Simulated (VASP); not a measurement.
Wanted: the native input for a VASP 6.6.1 run.

* Task: single point
* Functional: r2SCAN
* Dispersion: rVV10
* Potentials or basis: VASP PAW PBE potentials, release 64 (Y_sv, Cu, Cl)
* Cutoff: 660 eV
* k mesh: 6 × 6 × 6
* Occupations: fermi-dirac, width 0.03 eV
* Spin: no spin polarisation
* Dipole correction: no
* Further INCAR settings: ALGO = Normal; EDIFF = 1e-06; NBANDS = 34

YCuCl4:

```xyz
6
Lattice="-3.0936 3.0936 3.4317 3.0936 -3.0936 3.4317 3.0936 3.0936 -3.4317" Properties=species:S:1:pos:R:3 pbc="T T T"
Y     0.0000    0.0000    0.0000
Cu    3.0936    0.0000    1.7158
Cl    1.3728   -1.3787    2.4311
Cl    4.4723   -1.7208    1.0006
Cl    4.8144    1.3787    2.4311
Cl    1.7149    1.7208    1.0006
```

One way to write it, as run:

POSCAR

```
YCuCl4
1.0
   -3.0935873967      3.0935873967      3.4316699135
    3.0935873967     -3.0935873967      3.4316699135
    3.0935873967      3.0935873967     -3.4316699135
Y Cu Cl
1 1 4
Direct
    0.0000000000      0.0000000000      0.0000000000
    0.2500000000      0.7500000000      0.5000000000
    0.1313761557      0.5760898034     -0.0009616328
   -0.1323377885      0.8686238443      0.4447136477
    0.5770514362      1.1323377885      1.0009616328
    0.4239101966      0.4229485638      0.5552863523
```

INCAR.step1

```
SYSTEM = YCuCl4
PREC = Accurate ; ENCUT = 660
ISMEAR = -1 ; SIGMA = 0.03
LREAL = .False. ; LASPH = .True.
NELM = 120 ; NBANDS = 34
GGA = PE ; ALGO = Normal
EDIFF = 1E-5 ; LWAVE = .True.
LCHARG = .False. ; GGA_COMPAT = .False.
```

INCAR.step2

```
SYSTEM = YCuCl4
PREC = Accurate ; ENCUT = 660
EDIFF = 1E-6 ; ISMEAR = -1
SIGMA = 0.03 ; LREAL = .False.
LASPH = .True. ; NELM = 120
ALGO = Normal ; ISIF = 2
LWAVE = .False. ; LCHARG = .True.
METAGGA = R2SCAN ; LMIXTAU = .True.
LUSE_VDW = .True. ; IVDW_NL = 2
BPARAM = 11.95 ; CPARAM = 0.0093
LELF = .True. ; LVHAR = .True.
NBANDS = 34 ; ISTART = 1
GGA_COMPAT = .False.
```

KPOINTS

```
regular mesh
0
Gamma
  6 6 6
  0 0 0
```

Potentials or basis: VASP PAW PBE potentials, release 64 (Y_sv, Cu, Cl).

The run is started by

```console
$ cat potpaw_PBE.64/Y_sv/POTCAR potpaw_PBE.64/Cu/POTCAR potpaw_PBE.64/Cl/POTCAR > POTCAR
$ cp INCAR.step1 INCAR
$ mpirun -np 1 vasp_std > vasp.out
$ cp INCAR.step2 INCAR
$ mpirun -np 1 vasp_std > vasp.out
```

It gave:

```json
{"Pressure": "0.0 GPa", "Largest force": "0.020 eV/Å", "Band gap on the k mesh": "2.20 eV (least direct gap 2.37 eV)"}
```

Caveat: the PAW data sets were made with another functional, which shifts forces and pressure a little.

Run time: 22 min on 1 thread of Oxide Virtual Turin-like Processor, on a shared host, peak memory 0.86 GiB.
